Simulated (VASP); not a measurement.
MgO, 2 atoms in the cell. Symmetry: Fm-3m, No. 225, cubic system. The conventional cell has a = 4.211 Å, b = 4.211 Å, c = 4.211 Å, α = 90.00°, β = 90.00°, γ = 90.00°. Mg (site symmetry m-3m) has 6 O at 2.11 Å within 2.8 Å. Within 2.8 Å of O (site symmetry m-3m) lie 6 Mg at 2.11 Å. 

| Quantity | Value |
| --- | --- |
| Program | VASP 6.6.1 |
| Task | single point |
| Functional | PBE |
| Potentials or basis | VASP PAW PBE potentials, release 64 (Mg, O) |
| Cutoff | 600 eV |
| k mesh | 8 × 8 × 8 |
| Occupations | gaussian, width 0.01 eV |
| Spin | no spin polarisation |
| Dipole correction | no |
| Further INCAR settings | ALGO = Normal; EDIFF = 1e-06; NBANDS = 11 |

Potentials or basis: VASP PAW PBE potentials, release 64 (Mg, O).

Run with:

```bash
$ cat potpaw_PBE.64/Mg/POTCAR potpaw_PBE.64/O/POTCAR > POTCAR
$ mpirun -np 1 vasp_std > vasp.out
```

Hardware: 1 thread of Intel(R) Xeon(R) Platinum 8488C (Sapphire Rapids), with other jobs on the host.

**Question.** Estimate the wall time of this run.

**Answer.** It took 4.2 s on 1 thread of Intel(R) Xeon(R) Platinum 8488C (Sapphire Rapids), on a shared host, peak memory 0.14 GiB. Counts: scf iterations 12, k points 29.
